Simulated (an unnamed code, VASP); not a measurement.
## Bi: VASP beside the unnamed code

INCAR

```
PREC = Accurate ; ENCUT = 600
EDIFF = 1E-7 ; ISMEAR = 0
SIGMA = 0.1 ; LREAL = False
LASPH = True ; NELM = 80
ALGO = Fast ; ISIF = 3
LWAVE = False ; LCHARG = False
GGA = PS ; IBRION = 2
NSW = 100 ; EDIFFG = -0.005
```

KPOINTS

```
regular mesh
0
Gamma
  14 14 8
```

File POSCAR:

```
Bi
1.0
    3.2383762460      0.0000000000      0.0000000000
    0.0000000000      3.2216433200      0.0000000000
   -0.0804548793      0.0000000000      6.4438887882
Bi
2
Direct
    0.4557527500      0.0000000000      0.2504221100
    0.5442472500      0.0000000000      0.7495778900
```

Input for the unnamed code:

```yaml
crystal:
  lattice:
    - [3.238376246, 0.0, 0.0]
    - [0.0, 3.22164332, 0.0]
    - [-0.0804548793, 0.0, 6.4438887882]
  atoms:
    - { symbol: Bi, position: [0.45575275, 0.0, 0.25042211] }
    - { symbol: Bi, position: [0.54424725, 0.0, 0.74957789] }
basis:
  ecutwfc: 420
kpoints:
  mp_grid: { grid: [14, 14, 8] }
hamiltonian:
  xc: pbesol
scf:
  occupations: { method: gaussian, width: 0.1 }
output:
  forces: true
  stress: true
  eigenvalues: true
relax:
  adjacent_minimum: "off"
  f_tol: 0.005
  max_steps: 80
  cell: { stress_tol: 0.05 }
```

Alike in both runs: task relaxation of cell and atoms; functional PBEsol; k mesh 14 × 14 × 8; occupations gaussian, width 0.1 eV; no spin polarisation.

|  | VASP | unnamed code |
| --- | --- | --- |
| version | VASP 6.6.1 | unnamed code |
| potentials or method | VASP PAW PBE potentials, release 64 (Bi_d) | scalar-relativistic, plane waves, PAW |
| plane-wave cutoff (eV) | 600 | 420 |
| valence electrons in the cell | 30 | 30 |

```csv
,VASP,unnamed code,unnamed code less VASP
"gap on the k mesh at the Fermi level, each at its own relaxed structure (eV)",none,none,-
relaxed volume (Å³/atom),33.33,33.10,-0.231
relaxed length of the cell vector where the two differ most in proportion (Å),6.423,6.310,-0.1124
```

VASP's potentials were made for PBE, not for PBEsol. A gap of «none» marks a metal or a gap that the smearing closes.

Neither program's run includes spin-orbit coupling.
